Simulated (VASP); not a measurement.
# C18N in VASP: notebook

The runs below take C18N through single point, with PBE.

Everything below comes from runs of VASP 6.6.1. Logs are shortened: lines on timing, memory, paths and dates and some standing lists are left out, and cuts for length are marked.

## Step 1: The cell of the first run

The cell holds a slab with vacuum, 19 atoms: a = 7.398 Å, b = 7.398 Å, c = 12.000 Å, α = 90.00°, β = 90.00°, γ = 120.00°.

## Step 2: Single point, PBE, collinear spin, ferromagnetic start

INCAR reads:

```
SYSTEM = C18N
PREC     = Accurate       ! precision mode
ENCUT    = 520            ! plane-wave cutoff, eV
EDIFF    = 1E-6           ! SCF threshold, eV
ISMEAR   = 0              ! smearing method
SIGMA    = 0.05           ! smearing width, eV
LREAL    = Auto         
LASPH    = .True.         ! aspherical terms in the spheres
NELM     = 150            ! most SCF steps
ALGO     = Normal         ! electronic algorithm
ISIF     = 2              ! what is computed and relaxed
LWAVE    = .False.        ! write WAVECAR
LCHARG   = .True.         ! write CHGCAR
ISPIN    = 2              ! spin polarisation
MAGMOM   = 0 0 0 0 0 0 0 0 0 0 0 0 0 0 0 0 0 0 1 ! initial moments
LORBIT   = 11             ! projections on sites
GGA      = PE             ! functional
LELF     = .True.         ! ELF
LVHAR    = .True.       
NBANDS   = 58             ! bands
```

KPOINTS reads:

```
regular mesh
0
Gamma
  2 2 1
  0 0 0
```

POSCAR reads:

```
C18N
1.0
    7.3980000000      0.0000000000      0.0000000000
   -3.6990000000      6.4068560000      0.0000000000
    0.0000000000      0.0000000000     12.0000000000
C N
18 1
Direct
   -0.0089561504     -0.0070466129      0.0840424108
    0.2139777657      0.0988240187      0.1102492713
   -0.0034364407      0.3301821026      0.0812745076
    0.2162001126      0.4432060497      0.0841625707
   -0.0045575262      0.6618221167      0.0764176143
    0.2184887148      0.7739084350      0.0753621557
    0.3309818025     -0.0070941435      0.0839906938
    0.5506220418      0.1060189230      0.0812391736
    0.3331262566      0.3371572508      0.1103899500
    0.5560925012      0.4432026903      0.0841805674
    0.3286877941      0.6621983179      0.0753995299
    0.5517171872      0.7743455213      0.0764242393
    0.6617428480     -0.0056554089      0.0773475590
    0.8845111439      0.1060370099      0.0812664613
    0.6626332666      0.3301528114      0.0813075222
    0.8854305864      0.4418441343      0.0773598964
    0.6625880623      0.6621716191      0.0754044557
    0.8844982962      0.7739609073      0.0753605646
    0.2734062375      0.2177527572      0.2138202564
```

Potentials or basis: VASP PAW PBE potentials, release 64 (C, N).

On the command line:

```console
> cat potpaw_PBE.64/C/POTCAR potpaw_PBE.64/N/POTCAR > POTCAR
> mpirun -np 1 vasp_std > vasp.out
```

OUTCAR:

```text
SYSTEM = C18N
   PREC = Accurate
   ENCUT = 520
   EDIFF = 1E-6
   ISMEAR = 0
   LREAL = Auto
   LASPH = .True.
   NELM = 150
   ISIF = 2
   ISPIN = 2
   LORBIT = 11
   GGA = PE

 ion  position               nearest neighbor table
   1  0.991  0.993  0.084-  18 1.41  14 1.41   2 1.46
   2  0.214  0.099  0.110-  19 1.46   1 1.46   7 1.46   9 1.53
   3  0.997  0.330  0.081-   4 1.41  16 1.43  14 1.44
   4  0.216  0.443  0.084-  11 1.41   3 1.41   9 1.46
   5  0.995  0.662  0.076-  16 1.41   6 1.43  18 1.43
   6  0.218  0.774  0.075-   7 1.41  11 1.42   5 1.43
   7  0.331  0.993  0.084-   6 1.41   8 1.41   2 1.46
   8  0.551  0.106  0.081-   7 1.41  13 1.43  15 1.44
   9  0.333  0.337  0.110-  19 1.46  10 1.46   4 1.46   2 1.53
  10  0.556  0.443  0.084-  17 1.41  15 1.41   9 1.46
  11  0.329  0.662  0.075-   4 1.41   6 1.42  12 1.43
  12  0.552  0.774  0.076-  13 1.41  11 1.43  17 1.43
  13  0.662  0.994  0.077-  12 1.41  14 1.43   8 1.43
  14  0.885  0.106  0.081-   1 1.41  13 1.43   3 1.44
  15  0.663  0.330  0.081-  10 1.41  16 1.43   8 1.44
  16  0.885  0.442  0.077-   5 1.41   3 1.43  15 1.43
  17  0.663  0.662  0.075-  10 1.41  18 1.42  12 1.43
  18  0.884  0.774  0.075-   1 1.41  17 1.42   5 1.43
  19  0.273  0.218  0.214-   2 1.46   9 1.46

  LATTYP: Found a hexagonal cell.
 ALAT       =     7.3980000000
 C/A-ratio  =     1.6220600162

  Lattice vectors:

 A1 = (   7.3980000000,   0.0000000000,   0.0000000000)
 A2 = (  -3.6990000000,   6.4068560000,   0.0000000000)
 A3 = (   0.0000000000,   0.0000000000,  12.0000000000)

Analysis of symmetry for initial positions (statically):
=====================================================================
 Subroutine PRICEL returns:
 Original cell was already a primitive cell.

 Routine SETGRP: Setting up the symmetry group for a
 hexagonal supercell.

 Subroutine GETGRP returns: Found  1 space group operations
 (whereof  1 operations were pure point group operations)
 out of a pool of 24 trial point group operations.

The static configuration has the point symmetry C_1 .

Analysis of symmetry for dynamics (positions and initial velocities):
=====================================================================
 Subroutine PRICEL returns:
 Original cell was already a primitive cell.

 Routine SETGRP: Setting up the symmetry group for a
 hexagonal supercell.

 Subroutine GETGRP returns: Found  1 space group operations
 (whereof  1 operations were pure point group operations)
 out of a pool of 24 trial point group operations.

The dynamic configuration has the point symmetry C_1 .

Analysis of structural, dynamic, and magnetic symmetry:
=====================================================================
 Subroutine PRICEL returns:
 Original cell was already a primitive cell.

 Routine SETGRP: Setting up the symmetry group for a
 hexagonal supercell.

 Subroutine GETGRP returns: Found  1 space group operations
 (whereof  1 operations were pure point group operations)
 out of a pool of 24 trial point group operations.

The overall configuration has the point symmetry C_1 .

 Subroutine INISYM returns: Found  1 space group operations
 (whereof  1 operations are pure point group operations),
 and found     1 'primitive' translations

----------------------------------------------------------------------------------------

                                     Primitive cell

  volume of cell :     568.7750

  direct lattice vectors                    reciprocal lattice vectors
     7.398000000  0.000000000  0.000000000     0.135171668  0.078041398  0.000000000
    -3.699000000  6.406856000  0.000000000     0.000000000  0.156082796  0.000000000
     0.000000000  0.000000000 12.000000000     0.000000000  0.000000000  0.083333333

  length of vectors
     7.398000000  7.398000054 12.000000000     0.156082797  0.156082796  0.083333333

  position of ions in fractional coordinates (direct lattice)
     0.991043850  0.992953387  0.084042411
     0.213977766  0.098824019  0.110249271
     0.996563559  0.330182103  0.081274508
     0.216200113  0.443206050  0.084162571
     0.995442474  0.661822117  0.076417614
     0.218488715  0.773908435  0.075362156
[... 11 lines left out ...]
     0.884498296  0.773960907  0.075360565
[... 37 lines left out ...]
     0.000000000  0.000000000  0.083333333     0.000000000  0.000000000  1.000000000

  Length of vectors
     0.078041399  0.078041398  0.083333333

  Shift w.r.t. Gamma in fractional coordinates (k-lattice)
     0.000000000  0.000000000  0.000000000

 Subroutine IBZKPT returns following result:
 ===========================================

 Found      4 irreducible k-points:

 Following reciprocal coordinates:
            Coordinates               Weight
  0.000000  0.000000  0.000000      1.000000
  0.500000  0.000000  0.000000      1.000000
  0.000000  0.500000  0.000000      1.000000
  0.500000  0.500000  0.000000      1.000000
   k-points           NKPTS =      4   k-points in BZ     NKDIM =      4   number of bands    NBANDS=     58
   number of dos      NEDOS =    301   number of ions     NIONS =     19
   total plane-waves  NPLWV = 282240
   dimension x,y,z NGX =    56 NGY =   56 NGZ =   90
   dimension x,y,z NGXF=   112 NGYF=  112 NGZF=  180
   ions per type =              18   1
   NGX,Y,Z   is equivalent  to a cutoff of  12.58, 12.58, 12.47 a.u.
   NGXF,Y,Z  is equivalent  to a cutoff of  25.17, 25.17, 24.94 a.u.
 SYSTEM =  C18N
   PREC   = accura    normal or accurate (medium, high low for compatibility)
   ISTART =      0    job   : 0-new  1-cont  2-samecut
   ICHARG =      2    charge: 1-file 2-atom 10-const
   ISPIN  =      2    spin polarized calculation?
   LNONCOLLINEAR =      F non collinear calculations
   LSORBIT =      F    spin-orbit coupling
   LASPH  =      T    aspherical Exc in radial PAW
   ENCUT  =  520.0 eV  38.22 Ry    6.18 a.u.  13.76 13.76 22.31*2*pi/ulx,y,z
   NELM   =    150;   NELMIN=  2; NELMDL= -5     # of ELM steps
   EDIFF  = 0.1E-05   stopping-criterion for ELM
   LREAL  =      T    real-space projection
   EDIFFG = 0.1E-04   stopping-criterion for IOM
   NSW    =      0    number of steps for IOM
   IBRION =     -1    ionic relax: 0-MD 1-quasi-New 2-CG
   NFREE  =      0    steps in history (QN), initial steepest desc. (CG)
   ISIF   =      2    stress and relaxation
   ISYM   =      2    0-nonsym 1-usesym 2-fastsym
   POTIM  = 0.5000    time-step for ionic-motion
   TEBEG  =    0.0;   TEEND  =   0.0 temperature during run
   PSTRESS=    0.0 pullay stress
   NELECT =      77.0000    total number of electrons
   NUPDOWN=      -1.0000    fix difference up-down
   EMIN   =  10.00;   EMAX   =-10.00  energy-range for DOS
   EFERMI =   0.00;   METHOD = LEGACY
   ISMEAR =     0;   SIGMA  =   0.05  broadening in eV -4-tet -1-fermi 0-gaus
   EFERMI_NEDOS =   21; number of points for ismear=-14 and -15
   IALGO  =     38    algorithm
   IMIX   =      4    mixing-type and parameters
     AMIX     =   0.40;   BMIX     =  1.00
     AMIX_MAG =   1.60;   BMIX_MAG =  1.00
  volume/ion in A,a.u.               =      29.94       202.01
  Fermi-wavevector in a.u.,A,eV,Ry     =   0.840604  1.588512  9.614087  0.706615
  Thomas-Fermi vector in A             =   1.955013
   LORBIT       =     11    0 simple, 1 ext, 2 COOP (PROOUT), +10 PAW based schemes
   GGA     = PE    functional components
   LHFCALC =     F    Hartree Fock is set to
   AEXX    =    0.0000 exact exchange contribution
   IVDW    =     0    specifies the selected vdW correction
   LEPSILON=     F    determine dielectric tensor
   LRPA    =     F    only Hartree local field effects (RPA)
 spin polarized calculation
 Gauss-broadening in eV      SIGMA  =   0.05
  energy-cutoff  :      520.00
  volume of cell :      568.78
 maximum number of plane-waves:     15363
 NGX is ok and might be reduce to    56

 number of electron      77.0000002 magnetization       0.4999928

 Free energy of the ion-electron system (eV)
  ---------------------------------------------------
  ext. energy  EPLUGINS =         0.00000000
  ---------------------------------------------------
  free energy    TOTEN  =      -169.94925405 eV

  energy without entropy =     -169.94180263  energy(sigma->0) =     -169.94552834

 E-fermi :  -2.1567     XC(G=0):  -3.7893

 val. band max:       -2.1575495202   @ k =   0.5000   0.0000   0.0000
 cond. band min:      -1.9836604392   @ k =   0.0000   0.0000   0.0000
 fundamental gap:      0.1738890811
 Fermi energy:        -2.1567493767

 spin component 1

 k-point     1 :       0.0000    0.0000    0.0000
  band No.  band energies     occupation
      1     -22.7331      1.00000
      2     -20.9315      1.00000
      3     -19.0982      1.00000
      4     -19.0447      1.00000
      5     -18.9677      1.00000
      6     -18.9509      1.00000
[... 201 lines left out ...]
     49       3.8807      0.00000
     50       4.1929      0.00000
 Fermi energy:        -2.1567493767

 spin component 2

 k-point     1 :       0.0000    0.0000    0.0000
  band No.  band energies     occupation
      1     -22.5354      1.00000
      2     -20.8577      1.00000
      3     -19.0979      1.00000
      4     -19.0390      1.00000
      5     -18.9658      1.00000
      6     -18.9488      1.00000
[... 201 lines left out ...]
     49       3.8831      0.00000
     50       4.1962      0.00000
 [bands above 50 left out]

------------------------ aborting loop because EDIFF is reached ----------------------------------------

  FORCE on cell =-STRESS in cart. coord.  units (eV):
  Direction    XX          YY          ZZ          XY          YZ          ZX
  --------------------------------------------------------------------------------------
  -------------------------------------------------------------------------------------
  Total        5.8653262      2.7989171      0.0770231     -0.0175498      0.0062974      0.0009242
  in kB       16.5219847      7.8842444      0.2169656     -0.0494358      0.0177392      0.0026034
  external PRESSURE =       8.2077316 kB  Pullay stress =       0.0000000 kB

 VOLUME and BASIS-vectors are now :
 -----------------------------------------------------------------------------
  energy-cutoff  :      520.00
  volume of cell :      568.78
      direct lattice vectors                 reciprocal lattice vectors
     7.398000000  0.000000000  0.000000000     0.135171668  0.078041398  0.000000000
    -3.699000000  6.406856000  0.000000000     0.000000000  0.156082796  0.000000000
     0.000000000  0.000000000 12.000000000     0.000000000  0.000000000  0.083333333

 POSITION                                       TOTAL-FORCE (eV/Angst)
 -----------------------------------------------------------------------------------
      3.65881      6.36171      1.00851         0.004789     -0.005491     -0.002401
      1.21746      0.63315      1.32299        -0.003515     -0.080912     -0.074047
      6.15123      2.11543      0.97529         0.003511     -0.004524      0.001277
     -0.03997      2.83956      1.00995        -0.014610     -0.004367     -0.008777
      4.91620      4.24020      0.91701        -0.004950     -0.002736     -0.001898
     -1.24631      4.95832      0.90435        -0.013811      0.002210     -0.006434
[... 11 lines left out ...]
      3.68064      4.95866      0.90433         0.027216     -0.007781     -0.001641
      1.21719      1.39511      2.56584         0.003785      0.004801      0.162145
 -----------------------------------------------------------------------------------
    total drift:                               -0.019716     -0.007379     -0.011929

  FREE ENERGIE OF THE ION-ELECTRON SYSTEM (eV)
  ---------------------------------------------------
  free  energy   TOTEN  =      -169.9492540485 eV

  energy  without entropy=     -169.9418026324  energy(sigma->0) =     -169.94552834

 total charge

# of ion       s       p       d       tot
------------------------------------------
    1        0.868   1.780   0.000   2.647
    2        0.837   1.782   0.000   2.618
    3        0.862   1.783   0.000   2.645
    4        0.868   1.779   0.000   2.647
    5        0.861   1.795   0.000   2.656
    6        0.866   1.789   0.000   2.655
[... 11 lines left out ...]
   18        0.866   1.789   0.000   2.655
   19        1.317   2.359   0.000   3.675
--------------------------------------------------
tot         16.823  34.494   0.000  51.317

 magnetization (x)

# of ion       s       p       d       tot
------------------------------------------
    1        0.003   0.005   0.000   0.007
    2       -0.002  -0.005   0.000  -0.006
    3       -0.000  -0.005   0.000  -0.006
    4        0.003   0.005   0.000   0.008
    5        0.000   0.001   0.000   0.001
    6        0.000  -0.001   0.000  -0.001
[... 11 lines left out ...]
   18        0.000  -0.001   0.000  -0.001
   19        0.010   0.355   0.000   0.365
--------------------------------------------------
tot          0.017   0.343   0.000   0.361
```

Wall time 6.8 min (1 thread of Intel Xeon 6975P-C (Granite Rapids), shared host); peak memory 0.86 GiB.

What came out:

| Quantity | Value |
| --- | --- |
| Free energy | -169.9493 eV |
| Largest force | 0.162 eV/Å |
| Net moment | 0.50 μB per cell |
| Site moments | C +0.01, -0.01, +0.00, -0.00 (each value once); N +0.36 μB |
| Valence electrons inside the program's atomic spheres | C 2.65, 2.62, 2.66 (each value once); N 3.67 |

Forces in eV/Å, atoms in the order of the input:
```
C    0.005 -0.005 -0.002
C   -0.004 -0.081 -0.074
C    0.004 -0.005  0.001
C   -0.015 -0.004 -0.009
C   -0.005 -0.003 -0.002
C   -0.014  0.002 -0.006
C    0.005  0.006  0.006
C    0.003  0.009  0.005
C   -0.007  0.089 -0.066
C   -0.008 -0.004 -0.007
C    0.011 -0.015 -0.001
C    0.004 -0.001 -0.002
C   -0.003  0.007  0.004
C   -0.009  0.018 -0.001
C    0.015 -0.010 -0.004
C    0.004 -0.010  0.006
C   -0.018  0.011 -0.007
C    0.027 -0.008 -0.002
N    0.004  0.005  0.162
```

Caveat: the k points lie up to 0.49 Å⁻¹ apart; there is no dipole correction, which matters where the two faces differ.

## Step 3: Single point, PBE, collinear spin, ferromagnetic start

INCAR reads:

```
PREC = Accurate
ENCUT = 520
EDIFF = 1E-6
ISMEAR = 0
SIGMA = 0.05
LREAL = Auto
LASPH = T
NELM = 150
ALGO = Normal
ISIF = 2
LWAVE = F
LCHARG = T
ISPIN = 2
MAGMOM = 0 0 0 0 0 0 0 0 0 0 0 0 0 0 0 0 0 0 0.28
LORBIT = 11
GGA = PE
LELF = T
LVHAR = T
NBANDS = 58
```

KPOINTS reads:

```
Automatic mesh
0
Gamma
  2 2 1
```

POSCAR reads:

```
C18N
1.0
    7.3980000000      0.0000000000      0.0000000000
   -3.6990000000      6.4068560000      0.0000000000
    0.0000000000      0.0000000000     12.0000000000
C N
18 1
Direct
   -0.0089561547     -0.0070466700      0.0840424167
    0.2139776827      0.0988239786      0.1102492500
   -0.0034364030      0.3301820737      0.0812745000
    0.2162000517      0.4432059968      0.0841625833
   -0.0045575818      0.6618221168      0.0764175833
    0.2184886941      0.7739084506      0.0753621667
    0.3309818671     -0.0070941192      0.0839906667
    0.5506220616      0.1060189272      0.0812391667
    0.3331262093      0.3371572578      0.1103899167
    0.5560925734      0.4432027191      0.0841805833
    0.3286878108      0.6621982763      0.0753995000
    0.5517172127      0.7743454824      0.0764242500
    0.6617428856     -0.0056553480      0.0773475833
    0.8845112171      0.1060370328      0.0812665000
    0.6626333504      0.3301528862      0.0813075000
    0.8854306030      0.4418441744      0.0773599167
    0.6625880910      0.6621715862      0.0754045000
    0.8844982899      0.7739608944      0.0753605833
    0.2734062860      0.2177528260      0.2138202500
```

Potentials or basis: VASP PAW PBE potentials, release 64 (C, N).

On the command line:

```console
> cat potpaw_PBE.64/C/POTCAR potpaw_PBE.64/N/POTCAR > POTCAR
> mpirun -np 1 vasp_std > vasp.out
```

It took 6.3 min on 1 thread of Intel Xeon 6975P-C (Granite Rapids), shared host; peak memory 0.86 GiB.

The run converged. Its results:

- Free energy: -169.9493 eV
- Largest force: 0.162 eV/Å
- Net moment: 0.50 μB per cell
- Site moments: C +0.01, -0.01, +0.00, -0.00 (each value once); N +0.36 μB
- Valence electrons inside the program's atomic spheres: C 2.65, 2.62, 2.66 (each value once); N 3.67

Forces in eV/Å, atoms in the order of the input:
```
C    0.005 -0.005 -0.002
C   -0.003 -0.081 -0.074
C    0.003 -0.005  0.001
C   -0.015 -0.004 -0.009
C   -0.005 -0.003 -0.002
C   -0.014  0.002 -0.006
C    0.004  0.005  0.006
C    0.003  0.009  0.005
C   -0.007  0.089 -0.066
C   -0.008 -0.004 -0.007
C    0.011 -0.015 -0.001
C    0.004 -0.001 -0.002
C   -0.003  0.007  0.004
C   -0.009  0.018 -0.001
C    0.015 -0.010 -0.004
C    0.004 -0.010  0.006
C   -0.018  0.011 -0.007
C    0.027 -0.008 -0.002
N    0.004  0.005  0.162
```

Levels at points of the mesh, in eV from the Fermi level:
Spin up:
```csv
k point,band 36,band 37,band 38,band 39,band 40,band 41,band 42,band 43
"(0.00, 0.00, 0.00)",-2.87,-1.16,-0.48,0.19,0.21,1.49,3.69,3.78
"(0.50, 0.00, 0.00)",-2.33,-2.16,-1.25,-1.09,1.75,2.29,2.71,2.72
"(0.00, 0.50, 0.00)",-2.31,-2.27,-0.97,-0.64,1.00,2.27,2.63,3.06
"(0.50, 0.50, 0.00)",-2.33,-2.16,-1.25,-1.09,1.75,2.29,2.71,2.71
```
Spin down:
```csv
k point,band 36,band 37,band 38,band 39,band 40,band 41
"(0.00, 0.00, 0.00)",-2.83,-0.45,-0.07,0.17,0.35,1.52
"(0.50, 0.00, 0.00)",-2.32,-2.09,-1.18,0.00,1.76,2.36
"(0.00, 0.50, 0.00)",-2.32,-2.17,-0.59,0.19,1.02,2.26
"(0.50, 0.50, 0.00)",-2.32,-2.09,-1.18,0.00,1.76,2.36
```

Caveat: the k points lie up to 0.49 Å⁻¹ apart; there is no dipole correction, which matters where the two faces differ.
